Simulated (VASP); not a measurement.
# BAs (R3m) in VASP: single point with HSE06

Aim: the single point of BAs with HSE06.

Everything below comes from runs of VASP 6.6.1. Logs are shortened: lines on timing, memory, paths and dates and some standing lists are left out, and cuts for length are marked.

**1. The cell of the first run**

Symmetry: R3m, No. 160, trigonal system. The conventional cell has a = 3.315 Å, b = 3.315 Å, c = 8.322 Å, α = 90.00°, β = 90.00°, γ = 120.00°. B (site symmetry 3m) has 4 As at 2.04 to 2.07 Å within 2.7 Å. Within 2.7 Å of As (site symmetry 3m) lie 4 B at 2.04 to 2.07 Å.

**2. Single point, HSE06 (epitaxial 111 strain -2.0%)**

File POSCAR:

```
BAs
1.0
    0.0389016854      2.3829319374      2.3829319374
    2.3829319374      0.0389016854      2.3829319374
    2.3829319374      2.3829319374      0.0389016854
B As
1 1
Direct
    0.0007143549      0.0007143549      0.0007143549
    0.2492856451      0.2492856451      0.2492856451
```

File INCAR.step1:

```
SYSTEM = BAs
PREC = Accurate
ENCUT = 520
EDIFF = 1E-5
ISMEAR = 0
SIGMA = 0.01
LREAL = .FALSE.
LASPH = .TRUE.
NELM = 80
ALGO = Normal
ISIF = 2
LWAVE = .TRUE.
LCHARG = .FALSE.
NBANDS = 11
GGA = PE
```

File INCAR.step2:

```
SYSTEM = BAs
PREC = Accurate
ENCUT = 520
EDIFF = 1E-7
ISMEAR = 0
SIGMA = 0.01
LREAL = .FALSE.
LASPH = .TRUE.
NELM = 80
ALGO = Normal
ISIF = 2
LWAVE = .FALSE.
LCHARG = .FALSE.
GGA = PE
LHFCALC = .TRUE.
HFSCREEN = 0.2079
PRECFOCK = Normal
NBANDS = 11
ISTART = 1
```

File KPOINTS:

```
regular mesh
0
G
  6 6 6
  0 0 0
```

Potentials or basis: VASP PAW PBE potentials, release 64 (B, As).

Launch:

```sh
$ cat potpaw_PBE.64/B/POTCAR potpaw_PBE.64/As/POTCAR > POTCAR
$ cp INCAR.step1 INCAR
$ mpirun -np 1 vasp_std > vasp.out
$ cp INCAR.step2 INCAR
$ mpirun -np 1 vasp_std > vasp.out
```

OUTCAR:

```text
SYSTEM = BAs
   PREC = Accurate
   ENCUT = 520
   EDIFF = 1E-7
   ISMEAR = 0
   LREAL = .FALSE.
   LASPH = .TRUE.
   NELM = 80
   ISIF = 2
   GGA = PE
   LHFCALC = .TRUE.
   HFSCREEN = 0.2079
   PRECFOCK = Normal
   ISTART = 1

 ion  position               nearest neighbor table
   1  0.001  0.001  0.001-   2 2.04   2 2.04   2 2.04   2 2.07
   2  0.249  0.249  0.249-   1 2.04   1 2.04   1 2.04   1 2.07

  LATTYP: Found a trigonal (rhomboedric) cell.
 ALAT       =     3.3701991896
 COS(alpha) =     0.5162563412

  Lattice vectors:

 A1 = (   0.0389016854,   2.3829319374,   2.3829319374)
 A2 = (   2.3829319374,   0.0389016854,   2.3829319374)
 A3 = (   2.3829319374,   2.3829319374,   0.0389016854)

Analysis of symmetry for initial positions (statically):
=====================================================================
 Subroutine PRICEL returns:
 Original cell was already a primitive cell.

 Routine SETGRP: Setting up the symmetry group for a
 trigonal (rhombohedral) supercell.

 Subroutine GETGRP returns: Found  6 space group operations
 (whereof  6 operations were pure point group operations)
 out of a pool of 12 trial point group operations.

The static configuration has the point symmetry C_3v.

Analysis of symmetry for dynamics (positions and initial velocities):
=====================================================================
 Subroutine PRICEL returns:
 Original cell was already a primitive cell.

 Routine SETGRP: Setting up the symmetry group for a
 trigonal (rhombohedral) supercell.

 Subroutine GETGRP returns: Found  6 space group operations
 (whereof  6 operations were pure point group operations)
 out of a pool of 12 trial point group operations.

The dynamic configuration has the point symmetry C_3v.

 Subroutine INISYM returns: Found  6 space group operations
 (whereof  6 operations are pure point group operations),
 and found     1 'primitive' translations

----------------------------------------------------------------------------------------

                                     Primitive cell

  volume of cell :      26.3997

  direct lattice vectors                    reciprocal lattice vectors
     0.038901685  2.382931937  2.382931937    -0.215034870  0.211580785  0.211580785
     2.382931937  0.038901685  2.382931937     0.211580785 -0.215034870  0.211580785
[... 94 lines left out ...]
   TEBEG  =    0.0;   TEEND  =   0.0 temperature during run
   PSTRESS=    0.0 pullay stress
   NELECT =       8.0000    total number of electrons
   NUPDOWN=      -1.0000    fix difference up-down
   EMIN   =  10.00;   EMAX   =-10.00  energy-range for DOS
   EFERMI =   0.00;   METHOD = LEGACY
   ISMEAR =     0;   SIGMA  =   0.01  broadening in eV -4-tet -1-fermi 0-gaus
   EFERMI_NEDOS =   21; number of points for ismear=-14 and -15
   IALGO  =     38    algorithm
   IMIX   =      1    mixing-type and parameters
     AMIX     =   0.40;   BMIX     =  1.00
     AMIX_MAG =   1.60;   BMIX_MAG =  1.00
  volume/ion in A,a.u.               =      13.20        89.08
  Fermi-wavevector in a.u.,A,eV,Ry     =   1.099610  2.077961 16.451373  1.209142
  Thomas-Fermi vector in A             =   2.236007
   LORBIT       =      0    0 simple, 1 ext, 2 COOP (PROOUT), +10 PAW based schemes
   GGA     = PE    functional components
   LHFCALC =     T    Hartree Fock is set to
   PRECFOCK=normal    Normal, Fast or Accurate (Low or Medium for compatibility)
   ENCUT4O =  -1.0   cutoff for four orbital integrals eV
   NKREDX  =     1    reduce k-point grid by
   NKREDY  =     1    reduce k-point grid by
   NKREDZ  =     1    reduce k-point grid by
   AEXX    =    0.2500 exact exchange contribution
   HFSCREEN=    0.2079 screening length (either q_TF or 0.3 A-1)
   HFSCREENC=   0.2079 screening length for correlation (either q_TF or 0.3 A-1)
   ENCUTFOCK=  -1.0 apply spherical cutoff to Coloumb kernel
   IVDW    =     0    specifies the selected vdW correction
   LEPSILON=     F    determine dielectric tensor
   LRPA    =     F    only Hartree local field effects (RPA)
 non-spin polarized calculation
 Gauss-broadening in eV      SIGMA  =   0.01
  energy-cutoff  :      520.00
  volume of cell :       26.40
 maximum number of plane-waves:       725
 NGX is ok and might be reduce to    28
  NGX = 20; NGY = 20; NGZ = 20

 number of electron       8.0000000 magnetization

 Free energy of the ion-electron system (eV)
  ---------------------------------------------------
  ext. energy  EPLUGINS =         0.00000000
  ---------------------------------------------------
  free energy    TOTEN  =       -13.22132187 eV

  energy without entropy =      -13.22132187  energy(sigma->0) =      -13.22132187

 E-fermi :   6.2041     XC(G=0):  -8.8671

 val. band max:        6.1432609746   @ k =   0.0000   0.0000   0.0000
 cond. band min:       7.9595804164   @ k =   0.5000   0.5000   0.0000
 fundamental gap:      1.8163194418
 Fermi energy:         6.2040883004

 k-point     1 :       0.0000    0.0000    0.0000
  band No.  band energies     occupation
      1     -11.2000      2.00000
      2       5.9182      2.00000
      3       6.1433      2.00000
      4       6.1433      2.00000
      5       9.8903      0.00000
      6      10.3677      0.00000
      7      10.3677      0.00000
      8      12.4502      0.00000
      9      16.8824      0.00000
     10      20.2622      0.00000
     11      20.2622      0.00000
[... 309 lines left out ...]
 k-point    24 :      -0.3333    0.5000    0.1667
  band No.  band energies     occupation
      1      -6.1741      2.00000
      2      -3.2338      2.00000
      3       0.2563      2.00000
      4       0.5028      2.00000
      5      10.5605      0.00000
      6      11.1282      0.00000
      7      15.9987      0.00000
      8      16.6122      0.00000
      9      20.1404      0.00000
     10      23.4827      0.00000
     11      23.6472      0.00000

 [... further k-points ...]
[... 5 lines left out ...]
  --------------------------------------------------------------------------------------
  -------------------------------------------------------------------------------------
  Total        0.7286334      0.7286334      0.7286334     -0.4598685     -0.4598685     -0.4598685
  in kB       44.2202353     44.2202353     44.2202353    -27.9090848    -27.9090848    -27.9090848
  external PRESSURE =      44.2202353 kB  Pullay stress =       0.0000000 kB

 VOLUME and BASIS-vectors are now :
 -----------------------------------------------------------------------------
  energy-cutoff  :      520.00
  volume of cell :       26.40
      direct lattice vectors                 reciprocal lattice vectors
     0.038901685  2.382931937  2.382931937    -0.215034870  0.211580785  0.211580785
     2.382931937  0.038901685  2.382931937     0.211580785 -0.215034870  0.211580785
     2.382931937  2.382931937  0.038901685     0.211580785  0.211580785 -0.215034870

 POSITION                                       TOTAL-FORCE (eV/Angst)
 -----------------------------------------------------------------------------------
      0.00343      0.00343      0.00343         0.005414      0.005414      0.005414
      1.19776      1.19776      1.19776        -0.005414     -0.005414     -0.005414
 -----------------------------------------------------------------------------------
    total drift:                               -0.000002     -0.000002     -0.000003

  FREE ENERGIE OF THE ION-ELECTRON SYSTEM (eV)
  ---------------------------------------------------
  free  energy   TOTEN  =       -13.2213218723 eV

  energy  without entropy=      -13.2213218723  energy(sigma->0) =      -13.22132187
```

OUTCAR.step1:

```text
SYSTEM = BAs
   PREC = Accurate
   ENCUT = 520
   EDIFF = 1E-5
   ISMEAR = 0
   LREAL = .FALSE.
   LASPH = .TRUE.
[... 559 lines left out ...]
      0.00343      0.00343      0.00343         0.015376      0.015376      0.015376
      1.19776      1.19776      1.19776        -0.015376     -0.015376     -0.015376
 -----------------------------------------------------------------------------------
    total drift:                               -0.000188     -0.000188     -0.000188

  FREE ENERGIE OF THE ION-ELECTRON SYSTEM (eV)
  ---------------------------------------------------
  free  energy   TOTEN  =       -11.3454836166 eV

  energy  without entropy=      -11.3454836166  energy(sigma->0) =      -11.34548362
```

OSZICAR.step1:

```text
N       E                     dE             d eps       ncg     rms          rms(c)
DAV:   1     0.122759861853E+02    0.12276E+02   -0.39050E+03   704   0.647E+02
DAV:   2    -0.112836560052E+02   -0.23560E+02   -0.22258E+02   954   0.104E+02
DAV:   3    -0.120529329418E+02   -0.76928E+00   -0.76699E+00   888   0.173E+01
DAV:   4    -0.120550027973E+02   -0.20699E-02   -0.20697E-02   775   0.100E+00
DAV:   5    -0.120550056752E+02   -0.28779E-05   -0.28778E-05   853   0.403E-02    0.517E+00
DAV:   6    -0.114209066727E+02    0.63410E+00   -0.16879E+00   758   0.539E+00    0.251E+00
DAV:   7    -0.113523243660E+02    0.68582E-01   -0.22024E-01   827   0.230E+00    0.102E+00
DAV:   8    -0.113450048726E+02    0.73195E-02   -0.21531E-02   788   0.843E-01    0.103E-01
DAV:   9    -0.113453251216E+02   -0.32025E-03   -0.79267E-04   821   0.166E-01    0.621E-02
DAV:  10    -0.113454782065E+02   -0.15308E-03   -0.19175E-04   765   0.852E-02    0.120E-02
DAV:  11    -0.113454836166E+02   -0.54101E-05   -0.49976E-06   810   0.153E-02
   1 F= -.11345484E+02 E0= -.11345484E+02  d E =-.301526E-13
```

Wall time 12 min (1 thread of Intel Xeon Platinum 8488C (Sapphire Rapids), shared host); peak memory 0.27 GiB.

What came out:

* Free energy: -13.2213 eV
* Pressure: 4.4 GPa
* Largest force: 0.009 eV/Å
* Band gap on the k mesh: 1.82 eV (least direct gap 3.75 eV)

Forces in eV/Å, atoms in the order of the input:
```
B    0.005  0.005  0.005
As  -0.005 -0.005 -0.005
```

Stress tensor (GPa, compression positive):
```
 4.42 -2.79 -2.79
-2.79  4.42 -2.79
-2.79 -2.79  4.42
```

Caveat: the cell differs from its parent crystal (epitaxial 111 strain -2.0%); the cell stands under pressure; the PAW data sets were made with another functional, which shifts forces and pressure a little.
